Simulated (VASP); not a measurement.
Input of a VASP 6.6.1 run:

INCAR

```
  PREC = Accurate
  ENCUT = 400
  EDIFF = 1E-6
  ISMEAR = 0
  SIGMA = 0.02
  LREAL = False
  LASPH = True
  NELM = 120
  ALGO = Normal
  ISIF = 2
  LWAVE = False
  LCHARG = False
  LDIPOL = True
  IDIPOL = 3
  DIPOL = 0.5 0.5 0.500
  GGA = PE
  IVDW = 12
  NBANDS = 16
  GGA_COMPAT = False
  NELMDL = -8
```

Contents of KPOINTS:

```
regular mesh
0
Gamma
  9 9 1
```

POSCAR

```
CdTe
1.0
    4.7800000000      0.0000000000      0.0000000000
   -2.3900000000      4.1396014301      0.0000000000
    0.0000000000      0.0000000000     28.0000000000
Cd Te
1 1
Direct
    0.3333333333      0.6666666667      0.5025535714
    0.6666666667      0.3333333333      0.4974464286
```

Potentials or basis: VASP PAW PBE potentials, release 64 (Cd, Te).

The run is started by

```bash
$ cat potpaw_PBE.64/Cd/POTCAR potpaw_PBE.64/Te/POTCAR > POTCAR
$ mpirun -np 1 vasp_std > vasp.out
```

(1) Estimate the band gap on the k mesh.

(2) Estimate the dispersion energy per atom.

(3) Predict the largest force.

## Answers

(1) 0.79 eV (least direct gap 0.94 eV).

(2) -0.143 eV.

(3) 0.043 eV/Å.

Caveat: semilocal functionals underestimate gaps, and a narrow one can read as zero; spin-orbit coupling is left out, which moves the levels of the heavy elements.

The PBE+D3(BJ) single point behind this (2 atoms in its input) took 82 s of wall time on one MPI rank of Intel Xeon 8481C. The host was shared with other jobs.
